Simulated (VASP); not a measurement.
A run of VASP 6.6.1 is set up as follows.

INCAR

```
PREC = Accurate
ENCUT = 600
EDIFF = 1E-7
ISMEAR = 0
SIGMA = 0.02
LREAL = F
LASPH = T
NELM = 120
ALGO = Normal
ISIF = 3
LWAVE = F
LCHARG = F
GGA = CA
IBRION = 2
NSW = 70
EDIFFG = -0.004
PSTRESS = 9.999999999999999e-06
GGA_COMPAT = F
NELMIN = 4
```

File KPOINTS:

```
Automatic mesh
0
Gamma
  16 16 16
```

The input POSCAR:

```
SiC
1.0
    0.0000000000      2.1644330671      2.1644330671
    2.1644330671      0.0000000000      2.1644330671
    2.1644330671      2.1644330671      0.0000000000
Si C
1 1
Direct
    0.0000000000      0.0000000000      0.0000000000
    0.2500000000      0.2500000000      0.2500000000
```

Potentials or basis: VASP PAW LDA potentials, release 64 (Si, C).

The run is started by

```sh
$ cat potpaw_LDA.64/Si/POTCAR potpaw_LDA.64/C/POTCAR > POTCAR
$ mpirun -np 1 vasp_std > vasp.out
```

(1) Estimate the relaxed volume.

(2) Predict the band gap on the k mesh.

(3) Estimate the relaxed cell.

(4) Predict the space group after relaxing (to 0.1 Å).

Results:

(1) 10.15 Å³/atom.

(2) 1.29 eV (least direct gap 4.52 eV).

(3) a = 3.062 Å, b = 3.062 Å, c = 3.062 Å, α = 60.00°, β = 60.00°, γ = 60.00°.

(4) F-43m (No. 216).

Caveat: the cell is relaxed towards a set pressure, so the run minimises the enthalpy, not the energy.

Time and hardware: the LDA cell relaxation behind this (2 atoms in its input) took 26 s on one MPI rank of Intel Xeon 8481C. The host was shared with other jobs, which can slow a run.
